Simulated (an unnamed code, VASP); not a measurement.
## Na2TeC2 in VASP and in the unnamed code

```xyz
5
Lattice="3.3699 0.0000 0.0000 -1.6850 2.9185 0.0000 0.0000 0.0000 9.2644" Properties=species:S:1:pos:R:3 pbc="T T T"
Na    0.0000    1.9456    2.8462
Na    1.6850    0.9728    6.4182
Te    0.0000    0.0000    0.0000
C     0.0000    1.9456    8.0405
C     1.6850    0.9728    1.2240
```

Alike in both runs: functional PBE; k mesh 6 × 6 × 4; occupations gaussian, width 0.1 eV; no spin polarisation.

The unnamed code relaxed the structure, and its values are those at the end. VASP's run is a single point on that final structure, the one shown.

|  | VASP | unnamed code |
| --- | --- | --- |
| version | VASP 6.6.1 | unnamed code |
| potentials or method | VASP PAW PBE potentials, release 64 (Na_pv, Te, C) | scalar-relativistic, plane waves, PAW |
| plane-wave cutoff (eV) | 520 | 420 |
| valence electrons in the cell | 28 | 42 |

```csv
,VASP,unnamed code,unnamed code less VASP
gap on the k mesh at the Fermi level (eV),none,none,-
pressure (GPa),0.1,0.1,0.00
rms of the force components (eV/Å),0.008,0.011,+0.0026
```

A gap of «none» marks a metal or a gap that the smearing closes. VASP's potentials hold 28 valence electrons a cell and the unnamed code's 42, so a difference there can come from the potentials and not from the codes.

Neither program's run includes spin-orbit coupling.

How long it took:

- unnamed code: 55 s of wall time on 1 thread of an Arm Neoverse V2, started by `dft run input.yaml --threads 1 --pin off --max-ram 2560MiB --backend cpu --events-out ev --progress --plain --runs-dir out`.

Each time is that of a single run on a shared host, so it is rough. The unnamed code's time covers its whole relaxation, of 18 steps. The unnamed code was a development build. These times show the scale of the cost.
